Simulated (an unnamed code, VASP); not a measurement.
## Be: VASP beside the unnamed code

```
CELL_PARAMETERS angstrom
3.02957 1.78614 2.12542
-2.98450 1.72460 2.11181
-0.03077 -3.47935 2.09275
ATOMIC_POSITIONS crystal
Be 0.80960 0.21176 0.48858
Be 0.69614 0.29476 0.98077
Be 0.23470 0.22981 0.28543
Be 0.18793 0.44685 0.77938
Be 0.48011 0.79969 0.15708
Be 0.74385 0.72823 0.76100
Be 0.03343 0.76212 0.33356
Be 0.31424 0.02678 0.71419
```

Change from the starting cell: cell x1, atoms moved at random (sigma 0.1 Å) and cell strained at random (1.5 %), then relaxed without symmetry.

Alike in both runs: task relaxation of cell and atoms; functional PBE; k mesh 6 × 6 × 6; occupations gaussian, width 0.2 eV; no spin polarisation.

|  | VASP | unnamed code |
| --- | --- | --- |
| version | VASP 6.6.1 | unnamed code |
| potentials or method | VASP PAW PBE potentials, release 64 (Be) | scalar-relativistic, plane waves, PAW |
| plane-wave cutoff (eV) | 600 | 420 |
| valence electrons in the cell | 16 | 16 |

|  | VASP | unnamed code | unnamed code less VASP |
| --- | --- | --- | --- |
| gap on the k mesh at the Fermi level, each at its own relaxed structure (eV) | none | none | - |
| relaxed volume (Å³/atom) | 8.20 | 8.19 | -0.009 |
| relaxed length of the cell vector where the two differ most in proportion (Å) | 4.054 | 4.052 | -0.0019 |

A gap of «none» marks a metal or a gap that the smearing closes.

How long it took:

- unnamed code: 17 s of wall time on 4 threads of an Arm Neoverse V2, started by `dft run input.yaml --threads 4 --pin off --max-ram 8192MiB --backend cpu --events-out ev --progress --plain --runs-dir out`.

Each time is that of a single run on a shared host, so it is rough. The unnamed code's time covers its whole relaxation, of 6 steps. The unnamed code was a development build.
